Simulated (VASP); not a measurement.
Set up this calculation in VASP 6.6.1, as the native input.

| Quantity | Value |
| --- | --- |
| Task | single point |
| Functional | r2SCAN |
| Potentials or basis | VASP PAW PBE potentials, release 64 (Bi_d, Pt, S) |
| Cutoff | 440 eV |
| k mesh | 3 × 3 × 3 |
| Occupations | fermi-dirac, width 0.0141 eV |
| Spin | no spin polarisation |
| Dipole correction | no |
| Further INCAR settings | ALGO = Normal; EDIFF = 1e-06; NBANDS = 76 |

The system is Bi3Pt6S4 (a cell with a defect).

```
CELL_PARAMETERS angstrom
-4.24685 4.35076 4.28830
4.28965 -4.14431 4.12466
4.30218 4.19964 -4.08185
ATOMIC_POSITIONS crystal
Bi 0.01682 0.01645 0.01415
Bi 0.00278 0.48981 0.50653
Bi 0.49296 0.49819 0.99699
Pt 0.25008 0.53953 0.28732
Pt 0.75222 0.96362 0.21413
Pt 0.28307 0.24849 0.53969
Pt 0.21952 0.74749 0.96457
Pt 0.53217 0.28114 0.24256
Pt 0.96613 0.21363 0.75264
S 0.94519 0.50147 0.99649
S 0.00405 0.94988 0.50360
S 0.54821 0.55143 0.54872
S 0.49146 0.99202 0.94268
```

These files were run (other wordings do the same):

POSCAR

```
Bi3Pt6S4
1.0
   -4.2468470000      4.3507590000      4.2883000000
    4.2896540000     -4.1443070000      4.1246560000
    4.3021820000      4.1996420000     -4.0818490000
Bi Pt S
3 6 4
Direct
    0.0168150000      0.0164530000      0.0141490000
    0.0027770000      0.4898060000      0.5065250000
    0.4929600000      0.4981940000      0.9969850000
    0.2500840000      0.5395350000      0.2873230000
    0.7522170000      0.9636200000      0.2141270000
    0.2830740000      0.2484870000      0.5396900000
    0.2195250000      0.7474860000      0.9645660000
    0.5321700000      0.2811450000      0.2425610000
    0.9661320000      0.2136300000      0.7526420000
    0.9451890000      0.5014650000      0.9964890000
    0.0040530000      0.9498790000      0.5035990000
    0.5482090000      0.5514290000      0.5487240000
    0.4914560000      0.9920230000      0.9426760000
```

INCAR.step1

```
SYSTEM = Bi3Pt6S4
ALGO = Normal
EDIFF = 1E-5
ENCUT = 440
GGA = PE
GGA_COMPAT = .False.
ISMEAR = -1
LASPH = .True.
LCHARG = .False.
LREAL = .False.
LWAVE = .True.
NBANDS = 76
NELM = 120
PREC = Accurate
SIGMA = 0.0141
```

INCAR.step2

```
SYSTEM = Bi3Pt6S4
ALGO = Normal
EDIFF = 1E-6
ENCUT = 440
GGA_COMPAT = .False.
ISIF = 2
ISMEAR = -1
ISTART = 1
LASPH = .True.
LCHARG = .False.
LMIXTAU = .True.
LREAL = .False.
LWAVE = .False.
METAGGA = R2SCAN
NBANDS = 76
NELM = 120
PREC = Accurate
SIGMA = 0.0141
```

KPOINTS

```
k-points
0
Gamma
  3 3 3
  0 0 0
```

Potentials or basis: VASP PAW PBE potentials, release 64 (Bi_d, Pt, S).

Launch:

```sh
$ cat potpaw_PBE.64/Bi_d/POTCAR potpaw_PBE.64/Pt/POTCAR potpaw_PBE.64/S/POTCAR > POTCAR
$ cp INCAR.step1 INCAR
$ mpirun -np 1 vasp_std > vasp.out
$ cp INCAR.step2 INCAR
$ mpirun -np 1 vasp_std > vasp.out
```

It gave:

The pressure is -5.1 GPa, the largest force is 1.233 eV/Å and the band gap on the k mesh is zero (an odd number of electrons rules out a gap without spin polarisation).

Caveat: the PAW data sets were made with another functional, which shifts forces and pressure a little; spin-orbit coupling is left out, which moves the levels of the heavy elements.

It took 15 min on 1 thread of Intel(R) Xeon(R) Platinum 8559C (Emerald Rapids), with other jobs on the host, peak memory 0.49 GiB.
